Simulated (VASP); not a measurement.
Set up this calculation in VASP 6.6.1, as the native input.

- Task: single point
- Functional: PBE
- Potentials or basis: VASP PAW PBE potentials, release 64 (Al, H)
- Cutoff: 520 eV
- k mesh: 6 × 6 × 6
- Occupations: gaussian, width 0.1 eV
- Spin: no spin polarisation
- Dipole correction: no
- Further INCAR settings: ALGO = Normal; EDIFF = 1e-07; NBANDS = 16

The structure of AlH8 lies in POSCAR:

```
AlH8
1.0
   -3.4093735100      3.4093735100      1.5955304900
    3.4093735100     -3.4093735100      1.5955304900
    3.4093735100      3.4093735100     -1.5955304900
Al H
1 8
Direct
    0.0000000000      0.0000000000      0.0000000000
    0.3381524400      0.3381524400      0.6763048800
    0.6618475600      0.6618475600      0.3236951200
    0.6618475600      0.3381524400      0.0000000000
    0.0000000000      0.6707217700      0.6707217700
    0.3292782300      0.0000000000      0.3292782300
    0.6707217700      0.0000000000      0.6707217700
    0.0000000000      0.3292782300      0.3292782300
    0.3381524400      0.6618475600      0.0000000000
```

The cell was generated, and may not be a known phase.

These files were run (other wordings do the same):

INCAR

```
PREC = Accurate ; ENCUT = 520
EDIFF = 1E-7 ; ISMEAR = 0
SIGMA = 0.1 ; LREAL = F
LASPH = T ; NELM = 60
ALGO = Normal ; ISIF = 2
LWAVE = F ; LCHARG = T
GGA = PE ; LELF = T
LVHAR = T ; NBANDS = 16
```

KPOINTS

```
Automatic mesh
0
Gamma
  6 6 6
```

Potentials or basis: VASP PAW PBE potentials, release 64 (Al, H).

Launch:

```sh
$ cat potpaw_PBE.64/Al/POTCAR potpaw_PBE.64/H/POTCAR > POTCAR
$ mpirun -np 1 vasp_std > vasp.out
```

It gave:

- Pressure: -19.9 GPa
- Largest force: 0.600 eV/Å
- Band gap on the k mesh: zero (an odd number of electrons rules out a gap without spin polarisation)

Caveat: the k points lie up to 0.36 Å⁻¹ apart, too coarse for converged energies and pressures of a metal; an odd number of electrons without spin polarisation forces a metal; a magnetic or distorted state may lie lower.

Wall time 49 s on 1 thread of Intel(R) Xeon(R) Platinum 8559C (Emerald Rapids), with other jobs on the host, peak memory 0.23 GiB.
